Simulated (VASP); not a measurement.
Write the native input for VASP 6.6.1 that does the following.

```yaml
Task: single point
Functional: HSE06
Potentials_or_basis: VASP PAW PBE potentials, release 64 (Pb_d, Se)
Cutoff: 520 eV
k_mesh: 6 × 6 × 2, shifted
Occupations: gaussian, width 0.01 eV
Spin: no spin polarisation
Dipole_correction: no
Grid_for_exact_exchange_PRECFOCK: Normal
Further_INCAR_settings: ALGO = Normal; EDIFF = 1e-06; NBANDS = 28
Share_of_exact_exchange: 0.25
Screening_parameter: 0.2079 1/Å
```

PbSe:

```
CELL_PARAMETERS angstrom
5.17413 0.00000 0.00000
-2.58707 4.48093 0.00000
0.00000 0.00000 6.21328
ATOMIC_POSITIONS crystal
Pb 0.33333 0.66667 0.25000
Pb 0.66667 0.33333 0.75000
Se 0.66667 0.33333 0.25000
Se 0.33333 0.66667 0.75000
```

These files were run (other wordings do the same):

POSCAR

```
PbSe
1.0
    5.1741302537      0.0000000000      0.0000000000
   -2.5870651268      4.4809282423      0.0000000000
    0.0000000000      0.0000000000      6.2132838629
Pb Se
2 2
Direct
    0.3333333333      0.6666666667      0.2500000000
    0.6666666667      0.3333333333      0.7500000000
    0.6666666667      0.3333333333      0.2500000000
    0.3333333333      0.6666666667      0.7500000000
```

INCAR.step1

```
  PREC = Accurate
  ENCUT = 520
  EDIFF = 1E-5
  ISMEAR = 0
  SIGMA = 0.01
  LREAL = F
  LASPH = T
  NELM = 100
  ALGO = Normal
  ISIF = 2
  LWAVE = T
  LCHARG = F
  GGA = PE
  NBANDS = 28
  KPAR = 4
```

INCAR.step2

```
  PREC = Accurate
  ENCUT = 520
  EDIFF = 1E-6
  ISMEAR = 0
  SIGMA = 0.01
  LREAL = F
  LASPH = T
  NELM = 100
  ALGO = Normal
  ISIF = 2
  LWAVE = F
  LCHARG = F
  GGA = PE
  LHFCALC = T
  HFSCREEN = 0.2079
  PRECFOCK = Normal
  ISTART = 1
  NBANDS = 28
  KPAR = 4
```

KPOINTS

```
Automatic mesh
0
Gamma
  6 6 2
  0 0 0.5
```

Potentials or basis: VASP PAW PBE potentials, release 64 (Pb_d, Se).

Command:

```console
$ cat potpaw_PBE.64/Pb_d/POTCAR potpaw_PBE.64/Se/POTCAR > POTCAR
$ cp INCAR.step1 INCAR
$ mpirun -np 4 vasp_std > vasp.out
$ cp INCAR.step2 INCAR
$ mpirun -np 4 vasp_std > vasp.out
```

Results of the run:

```json
{
 "Pressure": "-0.8 GPa",
 "Band gap on the k mesh": "2.44 eV (least direct gap 3.04 eV)"
}
```

Caveat: the k points lie up to 0.51 Å⁻¹ apart; the PAW data sets were made with another functional, which shifts forces and pressure a little; spin-orbit coupling is left out, which moves the levels of the heavy elements; a shifted mesh leaves out Γ, where band edges can lie.

It took 23 min on 4 MPI ranks on Intel(R) Xeon(R) Platinum 8259CL CPU @ 2.50GHz (Skylake/Cascade Lake), with other jobs on the host, peak memory 0.4 GiB a rank.
